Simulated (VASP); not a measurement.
# PtC15 (F-43m) in VASP: single point with PBEsol+U

Aim: the single point of PtC15 with PBEsol+U.

Everything below comes from runs of VASP 6.6.1. Logs are shortened: lines on timing, memory, paths and dates and some standing lists are left out, and cuts for length are marked.

## 1. The cell of the first run

Symmetry: F-43m, No. 216, cubic system. The conventional cell has a = 7.134 Å, b = 7.134 Å, c = 7.134 Å, α = 90.00°, β = 90.00°, γ = 90.00°. Within 2.4 Å of Pt (site symmetry -43m) lie 4 C at 1.80 Å. Within 2.0 Å of C (site symmetry 2mm) lie 4 C at 1.47 to 1.55 Å. Within 2.0 Å of C (site symmetry -43m) lie 4 C at 1.54 Å. C (site symmetry 3m) has 3 C at 1.47 Å and 1 Pt at 1.80 Å within 2.0 Å. C (site symmetry 3m) has 4 C at 1.54 to 1.55 Å within 2.0 Å.

## 2. Single point, PBEsol+U, collinear spin

Contents of INCAR:

```
  PREC = Accurate
  ENCUT = 600
  EDIFF = 1E-6
  ISMEAR = 0
  SIGMA = 0.05
  LREAL = False
  LASPH = True
  NELM = 200
  ALGO = Normal
  ISIF = 2
  LWAVE = False
  LCHARG = False
  ISPIN = 2
  MAGMOM = 4 0 0 0 0 0 0 0 0 0 0 0 0 0 0 0
  LORBIT = 11
  LMAXMIX = 4
  LDAU = True
  LDAUTYPE = 2
  LDAUL = 2 -1
  LDAUU = 2 0
  LDAUJ = 0 0
  LDAUPRINT = 1
  GGA = PS
  NBANDS = 53
  GGA_COMPAT = False
```

Contents of KPOINTS:

```
regular mesh
0
Gamma
  4 4 4
```

Contents of POSCAR:

```
PtC15
1.0
    0.0000000000      3.5668800000      3.5668800000
    3.5668800000      0.0000000000      3.5668800000
    3.5668800000      3.5668800000      0.0000000000
Pt C
1 15
Direct
    0.0000000000      0.0000000000      0.0000000000
    0.0011923171      0.0011923171      0.4988076829
    0.0011923171      0.4988076829      0.0011923171
    0.0011923171      0.4988076829      0.4988076829
    0.4988076829      0.0011923171      0.0011923171
    0.4988076829      0.0011923171      0.4988076829
    0.4988076829      0.4988076829      0.0011923171
    0.5000000000      0.5000000000      0.5000000000
    0.1454790911      0.1454790911      0.1454790911
    0.1454790911      0.1454790911      0.5635627267
    0.1454790911      0.5635627267      0.1454790911
    0.1265956449      0.6244681184      0.6244681184
    0.5635627267      0.1454790911      0.1454790911
    0.6244681184      0.1265956449      0.6244681184
    0.6244681184      0.6244681184      0.1265956449
    0.6244681184      0.6244681184      0.6244681184
```

Potentials or basis: VASP PAW PBE potentials, release 64 (Pt, C).

Launch:

```sh
$ cat potpaw_PBE.64/Pt/POTCAR potpaw_PBE.64/C/POTCAR > POTCAR
$ mpirun -np 1 vasp_std > vasp.out
```

OUTCAR:

```text
PREC = Accurate
   ENCUT = 600
   EDIFF = 1E-6
   ISMEAR = 0
   LREAL = False
   LASPH = True
   NELM = 200
   ISIF = 2
   ISPIN = 2
   LORBIT = 11
   GGA = PS

 ion  position               nearest neighbor table
   1  0.000  0.000  0.000-  10 1.80  11 1.80  13 1.80   9 1.80   3 2.52   5 2.52   2 2.52   2 2.52
                             4 2.52   6 2.52   3 2.52   4 2.52   7 2.52   5 2.52   6 2.52   7 2.52
   2  0.001  0.001  0.499-   9 1.47  10 1.47  12 1.55  14 1.55   1 2.52   1 2.52
   3  0.001  0.499  0.001-   9 1.47  11 1.47  12 1.55  15 1.55   1 2.52   1 2.52
   4  0.001  0.499  0.499-  10 1.47  11 1.47  16 1.55  12 1.55   1 2.52   1 2.52
   5  0.499  0.001  0.001-   9 1.47  13 1.47  14 1.55  15 1.55   1 2.52   1 2.52
   6  0.499  0.001  0.499-  10 1.47  13 1.47  16 1.55  14 1.55   1 2.52   1 2.52
   7  0.499  0.499  0.001-  11 1.47  13 1.47  16 1.55  15 1.55   1 2.52   1 2.52
   8  0.500  0.500  0.500-  12 1.54  14 1.54  15 1.54  16 1.54
   9  0.145  0.145  0.145-   2 1.47   3 1.47   5 1.47   1 1.80
  10  0.145  0.145  0.564-   2 1.47   4 1.47   6 1.47   1 1.80
  11  0.145  0.564  0.145-   3 1.47   4 1.47   7 1.47   1 1.80
  12  0.127  0.624  0.624-   8 1.54   3 1.55   2 1.55   4 1.55
  13  0.564  0.145  0.145-   5 1.47   6 1.47   7 1.47   1 1.80
  14  0.624  0.127  0.624-   8 1.54   5 1.55   2 1.55   6 1.55
  15  0.624  0.624  0.127-   8 1.54   5 1.55   3 1.55   7 1.55
  16  0.624  0.624  0.624-   8 1.54   6 1.55   7 1.55   4 1.55

  LATTYP: Found a face centered cubic cell.
 ALAT       =     7.1337600000

  Lattice vectors:

 A1 = (   0.0000000000,   3.5668800000,   3.5668800000)
 A2 = (   3.5668800000,   0.0000000000,   3.5668800000)
 A3 = (   3.5668800000,   3.5668800000,   0.0000000000)

Analysis of symmetry for initial positions (statically):
=====================================================================
 Subroutine PRICEL returns:
 Original cell was already a primitive cell.

 Routine SETGRP: Setting up the symmetry group for a
 face centered cubic supercell.

 Subroutine GETGRP returns: Found 24 space group operations
 (whereof 24 operations were pure point group operations)
 out of a pool of 48 trial point group operations.

The static configuration has the point symmetry T_d .

Analysis of symmetry for dynamics (positions and initial velocities):
=====================================================================
 Subroutine PRICEL returns:
 Original cell was already a primitive cell.

 Routine SETGRP: Setting up the symmetry group for a
 face centered cubic supercell.

 Subroutine GETGRP returns: Found 24 space group operations
 (whereof 24 operations were pure point group operations)
 out of a pool of 48 trial point group operations.

The dynamic configuration has the point symmetry T_d .

Analysis of structural, dynamic, and magnetic symmetry:
=====================================================================
 Subroutine PRICEL returns:
 Original cell was already a primitive cell.

 Routine SETGRP: Setting up the symmetry group for a
 face centered cubic supercell.

 Subroutine GETGRP returns: Found 24 space group operations
 (whereof 24 operations were pure point group operations)
 out of a pool of 48 trial point group operations.

The overall configuration has the point symmetry T_d .

 Subroutine INISYM returns: Found 24 space group operations
 (whereof 24 operations are pure point group operations),
 and found     1 'primitive' translations

----------------------------------------------------------------------------------------

                                     Primitive cell

  volume of cell :      90.7602

  direct lattice vectors                    reciprocal lattice vectors
     0.000000000  3.566880000  3.566880000    -0.140178531  0.140178531  0.140178531
     3.566880000  0.000000000  3.566880000     0.140178531 -0.140178531  0.140178531
     3.566880000  3.566880000  0.000000000     0.140178531  0.140178531 -0.140178531

  length of vectors
     5.044330071  5.044330071  5.044330071     0.242796338  0.242796338  0.242796338

  position of ions in fractional coordinates (direct lattice)
     0.000000000  0.000000000  0.000000000
[... 130 lines left out ...]

 number of electron      69.9999997 magnetization       0.0071497

atom =   1  type =  1  l = 2

 onsite density matrix

spin component  1

  0.9094 -0.0000 -0.0000 -0.0000 -0.0000
 -0.0000  0.9094 -0.0000 -0.0000  0.0000
 -0.0000 -0.0000  0.9594 -0.0000  0.0000
 -0.0000 -0.0000 -0.0000  0.9094  0.0000
 -0.0000  0.0000  0.0000  0.0000  0.9594

spin component  2

  0.9093 -0.0000 -0.0000 -0.0000 -0.0000
 -0.0000  0.9093 -0.0000 -0.0000  0.0000
 -0.0000 -0.0000  0.9593 -0.0000  0.0000
 -0.0000 -0.0000 -0.0000  0.9093  0.0000
 -0.0000  0.0000  0.0000  0.0000  0.9593

 occupancies and eigenvectors

  o =  0.9093  v =  0.0000  0.0000  0.0000  0.0000  0.0000  1.0000  0.0000  0.0000  0.0000  0.0000      0.0000  0.0000  0.0000  0.0000  0.0000  0.0000  0.0000  0.0000  0.0000  0.0000
  o =  0.9093  v =  0.0000  0.0000  0.0000  0.0000  0.0000  0.0000 -0.3891  0.0000 -0.9212 -0.0000      0.0000  0.0000  0.0000  0.0000  0.0000  0.0000  0.0000  0.0000  0.0000  0.0000
  o =  0.9093  v =  0.0000  0.0000  0.0000  0.0000  0.0000  0.0000 -0.9212 -0.0000  0.3891  0.0000      0.0000  0.0000  0.0000  0.0000  0.0000  0.0000  0.0000  0.0000  0.0000  0.0000
  o =  0.9094  v =  1.0000  0.0000  0.0000  0.0000  0.0000  0.0000  0.0000  0.0000  0.0000  0.0000      0.0000  0.0000  0.0000  0.0000  0.0000  0.0000  0.0000  0.0000  0.0000  0.0000
  o =  0.9094  v =  0.0000 -0.9814 -0.0000 -0.1918 -0.0000  0.0000  0.0000  0.0000  0.0000  0.0000      0.0000  0.0000  0.0000  0.0000  0.0000  0.0000  0.0000  0.0000  0.0000  0.0000
  o =  0.9094  v =  0.0000  0.1918 -0.0000 -0.9814 -0.0000  0.0000  0.0000  0.0000  0.0000  0.0000      0.0000  0.0000  0.0000  0.0000  0.0000  0.0000  0.0000  0.0000  0.0000  0.0000
  o =  0.9593  v =  0.0000  0.0000  0.0000  0.0000  0.0000  0.0000 -0.0000 -0.0117  0.0000 -0.9999      0.0000  0.0000  0.0000  0.0000  0.0000  0.0000  0.0000  0.0000  0.0000  0.0000
  o =  0.9593  v =  0.0000  0.0000  0.0000  0.0000  0.0000  0.0000 -0.0000  0.9999  0.0000 -0.0117      0.0000  0.0000  0.0000  0.0000  0.0000  0.0000  0.0000  0.0000  0.0000  0.0000
  o =  0.9594  v =  0.0000  0.0000 -0.6226 -0.0000  0.7826  0.0000  0.0000  0.0000  0.0000  0.0000      0.0000  0.0000  0.0000  0.0000  0.0000  0.0000  0.0000  0.0000  0.0000  0.0000
  o =  0.9594  v =  0.0000  0.0000 -0.7826  0.0000 -0.6226  0.0000  0.0000  0.0000  0.0000  0.0000      0.0000  0.0000  0.0000  0.0000  0.0000  0.0000  0.0000  0.0000  0.0000  0.0000

 number of electron      69.9999997 magnetization      -0.0006413

 Free energy of the ion-electron system (eV)
  ---------------------------------------------------
  ext. energy  EPLUGINS =         0.00000000
  ---------------------------------------------------
  free energy    TOTEN  =      -135.91979393 eV

  energy without entropy =     -135.91644230  energy(sigma->0) =     -135.91811811

 E-fermi :  14.7108     XC(G=0): -13.9646

 val. band max:       14.5144395759   @ k =   0.2500   0.2500   0.0000
 cond. band min:      14.7219261163   @ k =   0.2500   0.0000   0.0000
 fundamental gap:      0.2074865404
 Fermi energy:        14.7107546006

 spin component 1

 k-point     1 :       0.0000    0.0000    0.0000
  band No.  band energies     occupation
      1     -10.7204      1.00000
      2      -5.4492      1.00000
      3      -5.4492      1.00000
      4      -5.4492      1.00000
      5      -5.0283      1.00000
      6      -2.5611      1.00000
[... 389 lines left out ...]
     46      20.6411      0.00000
     47      20.9915      0.00000
 Fermi energy:        14.7107546006

 spin component 2

 k-point     1 :       0.0000    0.0000    0.0000
  band No.  band energies     occupation
      1     -10.7205      1.00000
      2      -5.4492      1.00000
      3      -5.4492      1.00000
      4      -5.4492      1.00000
      5      -5.0284      1.00000
      6      -2.5611      1.00000
[... 389 lines left out ...]
     46      20.6410      0.00000
     47      20.9915      0.00000
 [bands above 47 left out]

------------------------ aborting loop because EDIFF is reached ----------------------------------------

  FORCE on cell =-STRESS in cart. coord.  units (eV):
  Direction    XX          YY          ZZ          XY          YZ          ZX
  --------------------------------------------------------------------------------------
  -------------------------------------------------------------------------------------
  Total       40.8456544     40.8456544     40.8456544      0.0000000     -0.0000000     -0.0000000
  in kB      721.0426413    721.0426413    721.0426413      0.0000000     -0.0000000     -0.0000000
  external PRESSURE =     721.0426413 kB  Pullay stress =       0.0000000 kB

 VOLUME and BASIS-vectors are now :
 -----------------------------------------------------------------------------
  energy-cutoff  :      600.00
  volume of cell :       90.76
      direct lattice vectors                 reciprocal lattice vectors
     0.000000000  3.566880000  3.566880000    -0.140178531  0.140178531  0.140178531
     3.566880000  0.000000000  3.566880000     0.140178531 -0.140178531  0.140178531
     3.566880000  3.566880000  0.000000000     0.140178531  0.140178531 -0.140178531

 POSITION                                       TOTAL-FORCE (eV/Angst)
 -----------------------------------------------------------------------------------
      0.00000      0.00000      0.00000        -0.000000     -0.000000     -0.000000
      1.78344      1.78344      0.00851        -0.000000     -0.000000     -0.072396
      1.78344      0.00851      1.78344        -0.000000     -0.072396     -0.000000
      3.55837      1.78344      1.78344         0.072396     -0.000000     -0.000000
      0.00851      1.78344      1.78344        -0.072396     -0.000000     -0.000000
      1.78344      3.55837      1.78344        -0.000000      0.072396     -0.000000
[... 8 lines left out ...]
      2.67895      2.67895      4.45481        -0.008041     -0.008041      0.008041
      4.45481      4.45481      4.45481         0.008041      0.008041      0.008041
 -----------------------------------------------------------------------------------
    total drift:                               -0.000001     -0.000001     -0.000001

  FREE ENERGIE OF THE ION-ELECTRON SYSTEM (eV)
  ---------------------------------------------------
  free  energy   TOTEN  =      -135.9197939296 eV

  energy  without entropy=     -135.9164422969  energy(sigma->0) =     -135.91811811

 total charge

# of ion       s       p       d       tot
------------------------------------------
    1        1.117   1.164   9.188  11.469
    2        0.833   1.794   0.000   2.627
    3        0.833   1.794   0.000   2.627
    4        0.833   1.794   0.000   2.627
    5        0.833   1.794   0.000   2.627
    6        0.833   1.794   0.000   2.627
[... 8 lines left out ...]
   15        0.825   1.728   0.000   2.553
   16        0.825   1.728   0.000   2.553
--------------------------------------------------
tot         13.695  28.008   9.188  50.891

 magnetization (x)

# of ion       s       p       d       tot
------------------------------------------
    1       -0.000  -0.000  -0.000  -0.000
    2        0.000   0.000   0.000   0.000
    3        0.000   0.000   0.000   0.000
    4        0.000   0.000   0.000   0.000
    5        0.000   0.000   0.000   0.000
    6        0.000   0.000   0.000   0.000
[... 8 lines left out ...]
   15       -0.000  -0.000   0.000  -0.000
   16       -0.000  -0.000   0.000  -0.000
--------------------------------------------------
tot         -0.000  -0.000  -0.000  -0.000
```

Run time: 2.4 min. Hardware: 1 thread of Intel Xeon 8481C, shared host; peak memory 0.31 GiB.

What came out:

```
Free energy                                           : -135.9198 eV
Pressure                                              : 72.1 GPa
Largest force                                         : 0.521 eV/Å
Band gap on the k mesh                                : zero (filled and empty bands overlap)
Net moment                                            : 0.00 μB per cell
Valence electrons inside the program's atomic spheres : Pt 11.47; C 2.63, 2.58, 2.72, 2.55 (each value once)
```

Forces on the atoms (eV/Å):
```
Pt   0.000  0.000  0.000
C    0.000  0.000 -0.072
C    0.000 -0.072  0.000
C    0.072  0.000  0.000
C   -0.072  0.000  0.000
C    0.000  0.072  0.000
C    0.000  0.000  0.072
C    0.000  0.000  0.000
C   -0.301 -0.301 -0.301
C    0.301  0.301 -0.301
C    0.301 -0.301  0.301
C    0.008 -0.008 -0.008
C   -0.301  0.301  0.301
C   -0.008  0.008 -0.008
C   -0.008 -0.008  0.008
C    0.008  0.008  0.008
```

Eigenvalues of the final occupation matrices:
```tsv
site	spin	trace	eigenvalues
site 1 d	1	4.65	0.91 0.91 0.91 0.96 0.96
site 1 d	2	4.65	0.91 0.91 0.91 0.96 0.96
```

Caveat: the k points lie up to 0.38 Å⁻¹ apart, too coarse for converged energies and pressures of a metal; the PAW data sets were made with another functional, which shifts forces and pressure a little; spin-orbit coupling is left out, which moves the levels of the heavy elements; the U is typed as a test and isn't derived for this compound.

The gap in the log of VASP goes by the Fermi energy; the results here count the filled bands.